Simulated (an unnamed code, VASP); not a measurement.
## One calculation of Sn, two programs

```
Sn
1.0
     0.00000    3.34297    3.34297
     3.34297    0.00000    3.34297
     3.34297    3.34297    0.00000
Sn
2
Direct
  0.50000 0.50000 0.50000
  0.75000 0.75000 0.75000
```

Change from the starting cell: strain +0.030 along x and y, +0.030 along z, atoms carried along.

Alike in both runs: task single point; functional PBE; k mesh 12 × 12 × 12; occupations gaussian, width 0.15 eV; no spin polarisation.

|  | VASP | unnamed code |
| --- | --- | --- |
| version | VASP 6.6.1 | unnamed code |
| potentials or method | VASP PAW PBE potentials, release 64 (Sn_d) | scalar-relativistic, plane waves, PAW |
| plane-wave cutoff (eV) | 520 | 420 |
| valence electrons in the cell | 28 | 28 |

|  | VASP | unnamed code | unnamed code less VASP |
| --- | --- | --- | --- |
| gap on the k mesh at the Fermi level (eV) | none | none | - |
| pressure (GPa) | -0.5 | -0.5 | +0.05 |

A gap of «none» marks a metal or a gap that the smearing closes.

Run times:

- unnamed code: 8.4 s of wall time on 1 thread of an Intel Xeon Platinum 8259CL (Skylake/Cascade Lake), started by `dft run input.yaml --threads 1 --pin off --max-ram 2560MiB --backend cpu --events-out ev --progress --plain --runs-dir out`.

Each time is that of a single run on a host shared with other jobs, which can slow it. A run may also have computed things that aren't shown. The unnamed code was a development build. These times show the scale of the cost.
